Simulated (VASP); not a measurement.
## YSe: electric field gradients with LDA

YSe:

```xyz
2
Lattice="0.0000 2.8462 2.8750 2.8462 0.0000 2.8750 2.8462 2.8462 0.0000" Properties=species:S:1:pos:R:3 pbc="T T T"
Y     0.0000    0.0000    0.0000
Se    2.8462    2.8462    2.8750
```

This cell differs from its parent crystal: equal xx and yy strain of -1 %.

```yaml
Program: VASP 6.6.1
Task: electric field gradients
Functional: LDA
Potentials_or_basis: VASP PAW LDA potentials, release 64 (Y_sv, Se)
Cutoff: 400 eV
k_mesh: 7 × 7 × 7
Occupations: fermi-dirac, width 0.03 eV
Spin: no spin polarisation
Dipole_correction: no
Further_INCAR_settings: ALGO = Normal; EDIFF = 1e-08; NBANDS = 16
```

```
Pressure                                : -3.0 GPa
Band gap on the k mesh                  : zero (an odd number of electrons rules out a gap without spin polarisation)
Largest electric field gradient by atom : Y +9.7; Se +9.7 V/Å²
```

Stress tensor (GPa, compression positive):
```
-2.38  0.00  0.00
 0.00 -2.38  0.00
 0.00  0.00 -4.19
```

Levels at points of the mesh, in eV from the Fermi level:
```csv
k point,band 5,band 6,band 7,band 8,band 9,band 10,band 11,band 12,band 13,band 14
"(0.00, 0.00, 0.00)",-15.28,-3.08,-3.06,-3.06,-0.40,-0.31,-0.31,0.38,0.48,0.68
```

Electric field gradients, principal values (V/Å²):
```
atom   least  middle  greatest (by size)
 1 Y  -4.832  -4.832               9.664
2 Se  -4.837  -4.837               9.674
```

It took 36 s on 1 thread of Intel Xeon 8481C, on a shared host, peak memory 0.16 GiB.

Caveat: the cell differs from its parent crystal (equal xx and yy strain of -1 %); without QUAD_EFG the Cq values of the log hold for a quadrupole moment of 1 mb, not for the nuclei; an odd number of electrons without spin polarisation forces a metal; a magnetic or distorted state may lie lower.
